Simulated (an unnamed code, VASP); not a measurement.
# MnS: VASP beside the unnamed code

```xyz
4
Lattice="0.0000 2.8223 -2.8223 0.0000 2.8223 2.8223 5.6446 0.0000 0.0000" Properties=species:S:1:pos:R:3 pbc="T T T"
Mn    0.0000    0.0000    0.0000
Mn    2.8223    2.8223    0.0000
S     1.4112    1.4112    1.4112
S     4.2335    4.2335    1.4112
```

Alike in both runs: task relaxation of cell and atoms; functional PBE; k mesh 6 × 6 × 4; occupations gaussian, width 0.05 eV; collinear spin.

|  | VASP | unnamed code |
| --- | --- | --- |
| version | VASP 6.6.1 | unnamed code |
| potentials or method | VASP PAW PBE potentials, release 64 (Mn_pv, S) | scalar-relativistic, plane waves, PAW |
| plane-wave cutoff (eV) | 500 | 420 |
| valence electrons in the cell | 38 | 42 |

|  | VASP | unnamed code | unnamed code less VASP |
| --- | --- | --- | --- |
| gap on the k mesh at the Fermi level, each at its own relaxed structure (eV) | 1.14 | 1.13 | -0.007 |
| net moment per atom (μB) | 0.00 | 0.00 | 0.000 |
| size of the moment on the site where the two differ most (μB) | 4.02 | 3.84 | -0.181 |
| relaxed volume (Å³/atom) | 20.60 | 20.56 | -0.037 |

Site moments also hang on the region over which each program counts them. VASP's potentials hold 38 valence electrons a cell and the unnamed code's 42, so a difference there can come from the potentials and not from the codes.

Cost of the runs:

|  | VASP | unnamed code |
| --- | --- | --- |
| wall time | not given | 150 s |
| run on | 1 core | 2 threads |
| processor | virtual AMD Turin | AMD EPYC (Zen 3) |
| launch command | `mpirun -np 1 vasp_std > vasp.out` | `dft run input.yaml --threads 2 --pin off --max-ram 5120MiB --backend cpu --events-out ev --progress --plain --runs-dir out` |

Each time is that of a single run on a shared host, so it is rough. The unnamed code's time covers its whole relaxation, of 6 steps. The unnamed code was a development build.
